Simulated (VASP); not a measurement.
# Hf4Cl3 (P-43m) in VASP: single point with PBE

Aim: the single point of Hf4Cl3 with PBE.

All numbers are computed with VASP 6.6.1; they aren't measurements. Logs are shortened: lines on timing, memory, paths and dates and some standing lists are left out, and cuts for length are marked.

### 1 The cell of the first run

The structure is cubic, space group P-43m (No. 215). Conventional cell: a = 6.218 Å, b = 6.218 Å, c = 6.218 Å, α = 90.00°, β = 90.00°, γ = 90.00°. Hf (site symmetry 3m) has 3 Cl at 2.54 Å and 3 Hf at 2.89 Å within 3.4 Å. Cl (site symmetry -42m) has 4 Hf at 2.54 Å within 3.4 Å.

The cell was generated, and may not be a known phase.

### 2 Single point, PBE

Input file INCAR:

```
SYSTEM = Hf4Cl3
PREC = Accurate
ENCUT = 500
EDIFF = 1E-6
ISMEAR = 0
SIGMA = 0.2
LREAL = .False.
LASPH = .True.
NELM = 120
ALGO = Normal
ISIF = 2
LWAVE = .False.
LCHARG = .False.
GGA = PE
NBANDS = 40
GGA_COMPAT = .False.
```

Input file KPOINTS:

```
Automatic mesh
0
Gamma
  3 3 3
  0 0 0
```

Input file POSCAR:

```
Hf4Cl3
1.0
    6.2181995401      0.0000000000      0.0000000000
    0.0000000000      6.2181995401      0.0000000000
    0.0000000000      0.0000000000      6.2181995401
Hf Cl
4 3
Direct
    0.1644937500      0.1644937500      0.1644937500
    0.8355062500      0.8355062500      0.1644937500
    0.8355062500      0.1644937500      0.8355062500
    0.1644937500      0.8355062500      0.8355062500
    0.5000000000      0.0000000000      0.0000000000
    0.0000000000      0.5000000000      0.0000000000
    0.0000000000      0.0000000000      0.5000000000
```

Potentials or basis: VASP PAW PBE potentials, release 64 (Hf_pv, Cl).

The run is started by

```
> cat potpaw_PBE.64/Hf_pv/POTCAR potpaw_PBE.64/Cl/POTCAR > POTCAR
> mpirun -np 1 vasp_std > vasp.out
```

OUTCAR:

```text
SYSTEM = Hf4Cl3
   PREC = Accurate
   ENCUT = 500
   EDIFF = 1E-6
   ISMEAR = 0
   LREAL = .False.
   LASPH = .True.
   NELM = 120
   ISIF = 2
   GGA = PE

 ion  position               nearest neighbor table
   1  0.164  0.164  0.164-   5 2.54   6 2.54   7 2.54   2 2.89   3 2.89   4 2.89
   2  0.836  0.836  0.164-   5 2.54   6 2.54   7 2.54   1 2.89   3 2.89   4 2.89
   3  0.836  0.164  0.836-   5 2.54   6 2.54   7 2.54   1 2.89   2 2.89   4 2.89
   4  0.164  0.836  0.836-   5 2.54   6 2.54   7 2.54   1 2.89   2 2.89   3 2.89
   5  0.500  0.000  0.000-   1 2.54   2 2.54   3 2.54   4 2.54
   6  0.000  0.500  0.000-   1 2.54   2 2.54   3 2.54   4 2.54
   7  0.000  0.000  0.500-   1 2.54   2 2.54   3 2.54   4 2.54

  LATTYP: Found a simple cubic cell.
 ALAT       =     6.2181995401

  Lattice vectors:

 A1 = (   6.2181995401,   0.0000000000,   0.0000000000)
 A2 = (   0.0000000000,   6.2181995401,   0.0000000000)
 A3 = (   0.0000000000,   0.0000000000,   6.2181995401)

Analysis of symmetry for initial positions (statically):
=====================================================================
 Subroutine PRICEL returns:
 Original cell was already a primitive cell.

 Routine SETGRP: Setting up the symmetry group for a
 simple cubic supercell.

 Subroutine GETGRP returns: Found 24 space group operations
 (whereof 24 operations were pure point group operations)
 out of a pool of 48 trial point group operations.

The static configuration has the point symmetry T_d .

Analysis of symmetry for dynamics (positions and initial velocities):
=====================================================================
 Subroutine PRICEL returns:
 Original cell was already a primitive cell.

 Routine SETGRP: Setting up the symmetry group for a
 simple cubic supercell.

 Subroutine GETGRP returns: Found 24 space group operations
 (whereof 24 operations were pure point group operations)
 out of a pool of 48 trial point group operations.

The dynamic configuration has the point symmetry T_d .

 Subroutine INISYM returns: Found 24 space group operations
 (whereof 24 operations are pure point group operations),
 and found     1 'primitive' translations

----------------------------------------------------------------------------------------

                                     Primitive cell

  volume of cell :     240.4329

  direct lattice vectors                    reciprocal lattice vectors
     6.218199540  0.000000000  0.000000000     0.160818255  0.000000000  0.000000000
     0.000000000  6.218199540  0.000000000     0.000000000  0.160818255  0.000000000
     0.000000000  0.000000000  6.218199540     0.000000000  0.000000000  0.160818255

  length of vectors
     6.218199540  6.218199540  6.218199540     0.160818255  0.160818255  0.160818255

  position of ions in fractional coordinates (direct lattice)
     0.164493750  0.164493750  0.164493750
     0.835506250  0.835506250  0.164493750
     0.835506250  0.164493750  0.835506250
     0.164493750  0.835506250  0.835506250
     0.500000000  0.000000000  0.000000000
     0.000000000  0.500000000  0.000000000
     0.000000000  0.000000000  0.500000000

  ion indices of the primitive-cell ions
   primitive index   ion index
                 1           1
                 2           2
                 3           3
                 4           4
                 5           5
                 6           6
                 7           7

----------------------------------------------------------------------------------------

 KPOINTS: Automatic mesh

Automatic generation of k-mesh.
 Grid dimensions read from file:
 generate k-points for:    3    3    3

 Generating k-lattice:

  Cartesian coordinates                     Fractional coordinates (reciprocal lattice)
     0.053606085  0.000000000  0.000000000     0.333333333  0.000000000  0.000000000
     0.000000000  0.053606085  0.000000000     0.000000000  0.333333333  0.000000000
     0.000000000  0.000000000  0.053606085     0.000000000  0.000000000  0.333333333

  Length of vectors
     0.053606085  0.053606085  0.053606085

  Shift w.r.t. Gamma in fractional coordinates (k-lattice)
     0.000000000  0.000000000  0.000000000

 Subroutine IBZKPT returns following result:
 ===========================================

 Found      4 irreducible k-points:

 Following reciprocal coordinates:
            Coordinates               Weight
  0.000000  0.000000  0.000000      1.000000
  0.333333  0.000000  0.000000      6.000000
  0.333333  0.333333  0.000000     12.000000
  0.333333  0.333333  0.333333      8.000000
   k-points           NKPTS =      4   k-points in BZ     NKDIM =      4   number of bands    NBANDS=     40
   number of dos      NEDOS =    301   number of ions     NIONS =      7
   total plane-waves  NPLWV = 110592
   dimension x,y,z NGX =    48 NGY =   48 NGZ =   48
   dimension x,y,z NGXF=    96 NGYF=   96 NGZF=   96
   ions per type =               4   3
   NGX,Y,Z   is equivalent  to a cutoff of  12.83, 12.83, 12.83 a.u.
   NGXF,Y,Z  is equivalent  to a cutoff of  25.67, 25.67, 25.67 a.u.
 SYSTEM =  Hf4Cl3
   PREC   = accura    normal or accurate (medium, high low for compatibility)
   ISTART =      0    job   : 0-new  1-cont  2-samecut
   ICHARG =      2    charge: 1-file 2-atom 10-const
   ISPIN  =      1    spin polarized calculation?
   LNONCOLLINEAR =      F non collinear calculations
   LSORBIT =      F    spin-orbit coupling
   LASPH  =      T    aspherical Exc in radial PAW
   ENCUT  =  500.0 eV  36.75 Ry    6.06 a.u.  11.34 11.34 11.34*2*pi/ulx,y,z
   NELM   =    120;   NELMIN=  2; NELMDL= -5     # of ELM steps
   EDIFF  = 0.1E-05   stopping-criterion for ELM
   LREAL  =      F    real-space projection
   EDIFFG = 0.1E-04   stopping-criterion for IOM
   NSW    =      0    number of steps for IOM
   IBRION =     -1    ionic relax: 0-MD 1-quasi-New 2-CG
   NFREE  =      0    steps in history (QN), initial steepest desc. (CG)
   ISIF   =      2    stress and relaxation
   ISYM   =      2    0-nonsym 1-usesym 2-fastsym
   POTIM  = 0.5000    time-step for ionic-motion
   TEBEG  =    0.0;   TEEND  =   0.0 temperature during run
   PSTRESS=    0.0 pullay stress
   NELECT =      61.0000    total number of electrons
   NUPDOWN=      -1.0000    fix difference up-down
   EMIN   =  10.00;   EMAX   =-10.00  energy-range for DOS
   EFERMI =   0.00;   METHOD = LEGACY
   ISMEAR =     0;   SIGMA  =   0.20  broadening in eV -4-tet -1-fermi 0-gaus
   EFERMI_NEDOS =   21; number of points for ismear=-14 and -15
   IALGO  =     38    algorithm
   IMIX   =      4    mixing-type and parameters
     AMIX     =   0.40;   BMIX     =  1.00
     AMIX_MAG =   1.60;   BMIX_MAG =  1.00
  volume/ion in A,a.u.               =      34.35       231.79
  Fermi-wavevector in a.u.,A,eV,Ry     =   1.036383  1.958479 14.613867  1.074089
  Thomas-Fermi vector in A             =   2.170771
   LORBIT       =      0    0 simple, 1 ext, 2 COOP (PROOUT), +10 PAW based schemes
   GGA     = PE    functional components
   LHFCALC =     F    Hartree Fock is set to
   AEXX    =    0.0000 exact exchange contribution
   IVDW    =     0    specifies the selected vdW correction
   LEPSILON=     F    determine dielectric tensor
   LRPA    =     F    only Hartree local field effects (RPA)
 non-spin polarized calculation
 Gauss-broadening in eV      SIGMA  =   0.20
  energy-cutoff  :      500.00
  volume of cell :      240.43
 maximum number of plane-waves:      6127
 NGX is ok and might be reduce to    48

 number of electron      61.0000003 magnetization

 Free energy of the ion-electron system (eV)
  ---------------------------------------------------
  ext. energy  EPLUGINS =         0.00000000
  ---------------------------------------------------
  free energy    TOTEN  =       -43.16912783 eV

  energy without entropy =      -42.98988074  energy(sigma->0) =      -43.07950428

 E-fermi :   2.5871     XC(G=0):  -7.9695

 val. band max:        2.5390668082   @ k =   0.3333   0.3333   0.3333
 cond. band min:       2.6354849048   @ k =   0.0000   0.0000   0.0000
 fundamental gap:      0.0964180966
 Fermi energy:         2.5870528846

 k-point     1 :       0.0000    0.0000    0.0000
  band No.  band energies     occupation
      1     -28.8637      2.00000
      2     -28.8637      2.00000
      3     -28.8490      2.00000
      4     -28.8490      2.00000
      5     -28.8490      2.00000
      6     -28.8008      2.00000
[... 32 lines left out ...]
     39       4.8957      0.00000
     40       4.8957      0.00000

 k-point     2 :       0.3333    0.0000    0.0000
  band No.  band energies     occupation
      1     -28.8719      2.00000
      2     -28.8633      2.00000
      3     -28.8510      2.00000
      4     -28.8510      2.00000
      5     -28.8388      2.00000
      6     -28.8005      2.00000
[... 32 lines left out ...]
     39       4.8405      0.00000
     40       5.0001      0.00000

 k-point     3 :       0.3333    0.3333    0.0000
  band No.  band energies     occupation
      1     -28.8740      2.00000
      2     -28.8726      2.00000
      3     -28.8529      2.00000
      4     -28.8497      2.00000
      5     -28.8279      2.00000
      6     -28.8004      2.00000
[... 32 lines left out ...]
     39       4.6870      0.00000
     40       4.9566      0.00000

 k-point     4 :       0.3333    0.3333    0.3333
  band No.  band energies     occupation
      1     -28.8757      2.00000
      2     -28.8757      2.00000
      3     -28.8714      2.00000
      4     -28.8277      2.00000
      5     -28.8277      2.00000
      6     -28.8003      2.00000
[... 32 lines left out ...]
     39       4.7132      0.00000
     40       4.7132      0.00000

------------------------ aborting loop because EDIFF is reached ----------------------------------------

  FORCE on cell =-STRESS in cart. coord.  units (eV):
  Direction    XX          YY          ZZ          XY          YZ          ZX
  --------------------------------------------------------------------------------------
  -------------------------------------------------------------------------------------
  Total        0.1843233      0.1843233      0.1843233      0.0000000      0.0000000     -0.0000000
  in kB        1.2282788      1.2282788      1.2282788      0.0000000      0.0000000     -0.0000000
  external PRESSURE =       1.2282788 kB  Pullay stress =       0.0000000 kB

 VOLUME and BASIS-vectors are now :
 -----------------------------------------------------------------------------
  energy-cutoff  :      500.00
  volume of cell :      240.43
      direct lattice vectors                 reciprocal lattice vectors
     6.218199540  0.000000000  0.000000000     0.160818255  0.000000000  0.000000000
     0.000000000  6.218199540  0.000000000     0.000000000  0.160818255  0.000000000
     0.000000000  0.000000000  6.218199540     0.000000000  0.000000000  0.160818255

 POSITION                                       TOTAL-FORCE (eV/Angst)
 -----------------------------------------------------------------------------------
      1.02285      1.02285      1.02285         0.003024      0.003024      0.003024
      5.19534      5.19534      1.02285        -0.003024     -0.003024      0.003024
      5.19534      1.02285      5.19534        -0.003024      0.003024     -0.003024
      1.02285      5.19534      5.19534         0.003024     -0.003024     -0.003024
      3.10910      0.00000      0.00000        -0.000000      0.000000      0.000000
      0.00000      3.10910      0.00000        -0.000000      0.000000      0.000000
      0.00000      0.00000      3.10910        -0.000000      0.000000      0.000000
 -----------------------------------------------------------------------------------
    total drift:                                0.000000      0.000000      0.000000

  FREE ENERGIE OF THE ION-ELECTRON SYSTEM (eV)
  ---------------------------------------------------
  free  energy   TOTEN  =       -43.1691278333 eV

  energy  without entropy=      -42.9898807353  energy(sigma->0) =      -43.07950428
```

Run time: 52 s. Hardware: 1 thread of Intel Xeon 8481C, shared host; peak memory 0.31 GiB.

What came out:

| Property | Result |
| --- | --- |
| Free energy | -43.1691 eV |
| Pressure | 0.1 GPa |
| Largest force | 0.005 eV/Å |
| Band gap on the k mesh | zero (an odd number of electrons rules out a gap without spin polarisation) |

Forces on the atoms (eV/Å):
```
Hf   0.003  0.003  0.003
Hf  -0.003 -0.003  0.003
Hf  -0.003  0.003 -0.003
Hf   0.003 -0.003 -0.003
Cl   0.000  0.000  0.000
Cl   0.000  0.000  0.000
Cl   0.000  0.000  0.000
```

Levels at points of the mesh, in eV from the Fermi level:
| k point | band 29 | band 30 | band 31 | band 32 | band 33 | band 34 |
| --- | --- | --- | --- | --- | --- | --- |
| (0.00, 0.00, 0.00) | -0.55 | -0.55 | 0.05 | 1.10 | 1.53 | 1.53 |

Caveat: spin-orbit coupling is left out, which moves the levels of the heavy elements; an odd number of electrons without spin polarisation forces a metal; a magnetic or distorted state may lie lower.

The gap in the log of VASP goes by the Fermi energy; the results here count the filled bands.